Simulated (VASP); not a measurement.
Write the native input for VASP 6.6.1 that does the following.

- Task: single point
- Functional: PBE
- Potentials or basis: VASP PAW PBE potentials, release 64 (Sn_d, O)
- Cutoff: 600 eV
- k mesh: 1 × 1 × 1
- Occupations: fermi-dirac, width 0.01 eV
- Spin: no spin polarisation
- Dipole correction: no
- Further INCAR settings: LREAL = Auto; ALGO = Normal; EDIFF = 1e-06; NBANDS = 354

The structure of SnO2 lies in POSCAR:

```
SnO2
1.0
    9.6549200577      0.0000000000      0.0000000000
    0.0000000000      9.6549200577      0.0000000000
    0.0000000000      0.0000000000      9.7138600291
Sn O
24 48
Direct
    0.2500000000      0.2500000000      0.1666666667
    0.0000000000      0.0000000000      0.0000000000
    0.2500000000      0.2500000000      0.5000000000
    0.0000000000      0.0000000000      0.3333333333
    0.2500000000      0.2500000000      0.8333333333
    0.0000000000      0.0000000000      0.6666666667
    0.2500000000      0.7500000000      0.1666666667
    0.0000000000      0.5000000000      0.0000000000
    0.2500000000      0.7500000000      0.5000000000
    0.0000000000      0.5000000000      0.3333333333
    0.2500000000      0.7500000000      0.8333333333
    0.0000000000      0.5000000000      0.6666666667
    0.7500000000      0.2500000000      0.1666666667
    0.5000000000      0.0000000000      0.0000000000
    0.7500000000      0.2500000000      0.5000000000
    0.5000000000      0.0000000000      0.3333333333
    0.7500000000      0.2500000000      0.8333333333
    0.5000000000      0.0000000000      0.6666666667
    0.7500000000      0.7500000000      0.1666666667
    0.5000000000      0.5000000000      0.0000000000
    0.7500000000      0.7500000000      0.5000000000
    0.5000000000      0.5000000000      0.3333333333
    0.7500000000      0.7500000000      0.8333333333
    0.5000000000      0.5000000000      0.6666666667
    0.0967014476      0.4032985524      0.1666666667
    0.4032985524      0.0967014476      0.1666666667
    0.1532985524      0.1532985524      0.0000000000
    0.3467014476      0.3467014476      0.0000000000
    0.0967014476      0.4032985524      0.5000000000
    0.4032985524      0.0967014476      0.5000000000
    0.1532985524      0.1532985524      0.3333333333
    0.3467014476      0.3467014476      0.3333333333
    0.0967014476      0.4032985524      0.8333333333
    0.4032985524      0.0967014476      0.8333333333
    0.1532985524      0.1532985524      0.6666666667
    0.3467014476      0.3467014476      0.6666666667
    0.0967014476      0.9032985524      0.1666666667
    0.4032985524      0.5967014476      0.1666666667
    0.1532985524      0.6532985524      0.0000000000
    0.3467014476      0.8467014476      0.0000000000
    0.0967014476      0.9032985524      0.5000000000
    0.4032985524      0.5967014476      0.5000000000
    0.1532985524      0.6532985524      0.3333333333
    0.3467014476      0.8467014476      0.3333333333
    0.0967014476      0.9032985524      0.8333333333
    0.4032985524      0.5967014476      0.8333333333
    0.1532985524      0.6532985524      0.6666666667
    0.3467014476      0.8467014476      0.6666666667
    0.5967014476      0.4032985524      0.1666666667
    0.9032985524      0.0967014476      0.1666666667
    0.6532985524      0.1532985524      0.0000000000
    0.8467014476      0.3467014476      0.0000000000
    0.5967014476      0.4032985524      0.5000000000
    0.9032985524      0.0967014476      0.5000000000
    0.6532985524      0.1532985524      0.3333333333
    0.8467014476      0.3467014476      0.3333333333
    0.5967014476      0.4032985524      0.8333333333
    0.9032985524      0.0967014476      0.8333333333
    0.6532985524      0.1532985524      0.6666666667
    0.8467014476      0.3467014476      0.6666666667
    0.5967014476      0.9032985524      0.1666666667
    0.9032985524      0.5967014476      0.1666666667
    0.6532985524      0.6532985524      0.0000000000
    0.8467014476      0.8467014476      0.0000000000
    0.5967014476      0.9032985524      0.5000000000
    0.9032985524      0.5967014476      0.5000000000
    0.6532985524      0.6532985524      0.3333333333
    0.8467014476      0.8467014476      0.3333333333
    0.5967014476      0.9032985524      0.8333333333
    0.9032985524      0.5967014476      0.8333333333
    0.6532985524      0.6532985524      0.6666666667
    0.8467014476      0.8467014476      0.6666666667
```

These files were run (other wordings do the same):

INCAR

```
  PREC = Accurate
  ENCUT = 600
  EDIFF = 1E-6
  ISMEAR = -1
  SIGMA = 0.01
  LREAL = Auto
  LASPH = T
  NELM = 120
  ALGO = Normal
  ISIF = 2
  LWAVE = F
  LCHARG = T
  GGA = PE
  LELF = T
  LVHAR = T
  NBANDS = 354
  GGA_COMPAT = F
```

KPOINTS

```
regular mesh
0
Gamma
  1 1 1
```

Potentials or basis: VASP PAW PBE potentials, release 64 (Sn_d, O).

Run with:

```console
$ cat potpaw_PBE.64/Sn_d/POTCAR potpaw_PBE.64/O/POTCAR > POTCAR
$ mpirun -np 1 vasp_gam > vasp.out
```

It gave:

* Pressure: 0.1 GPa
* Largest force: 0.003 eV/Å
* Band gap on the k mesh: 0.65 eV

Caveat: the k points lie up to 0.65 Å⁻¹ apart; semilocal functionals underestimate gaps, and a narrow one can read as zero; spin-orbit coupling is left out, which moves the levels of the heavy elements.

Run time: 12 min on 1 thread of Oxide Virtual Turin-like Processor (shared host), peak memory 0.95 GiB.
